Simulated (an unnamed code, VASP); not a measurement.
**AgI in VASP and in the unnamed code**

```
CELL_PARAMETERS angstrom
4.65040 0.00000 0.00000
-2.32520 4.02737 0.00000
0.00000 0.00000 7.61896
ATOMIC_POSITIONS crystal
I 0.33333 0.66667 0.50000
I 0.66667 0.33333 0.00000
Ag 0.33333 0.66667 0.13000
Ag 0.66667 0.33333 0.63000
```

Change from the starting cell: volume scaled by 1.04.

Alike in both runs: task single point; functional LDA; k mesh 7 × 7 × 4; occupations fermi-dirac, width 0.05 eV; no spin polarisation.

|  | VASP | unnamed code |
| --- | --- | --- |
| version | VASP 6.6.1 | unnamed code |
| potentials or method | VASP PAW LDA potentials, release 64 (I, Ag), cutoff 500 eV | all-electron LAPW, scalar-relativistic |

```tsv
	VASP	unnamed code	unnamed code less VASP
gap on the k mesh at the Fermi level (eV)	1.12	1.09	-0.035
least direct gap on the mesh (eV)	1.12	1.09	-0.035
pressure (GPa)	-3.4	-3.4	+0.01
traceless stress, the component that is largest in VASP (GPa)	0.15	0.15	-0.003
rms of the force components (eV/Å)	0.037	0.037	-0.0002
```

LDA's correlation is that of Perdew and Zunger in VASP and of Perdew and Wang (1992) in the unnamed code. Atom by atom the forces differ by 0.000 eV/Å (rms over components). The unnamed code ran all-electron here, and VASP with PAW potentials.

Spin-orbit coupling is off throughout.

How long it took:

- unnamed code: 22 s of wall time on 2 threads of an Intel Xeon Platinum 8375C (Ice Lake), started by `dft run input.yaml --threads 2 --pin off --max-ram 8192MiB --backend cpu --events-out ev --progress --plain --runs-dir out`.

Each time is that of a single run on a shared host, so it is rough. A time includes anything else that the run computed. The unnamed code was a development build.
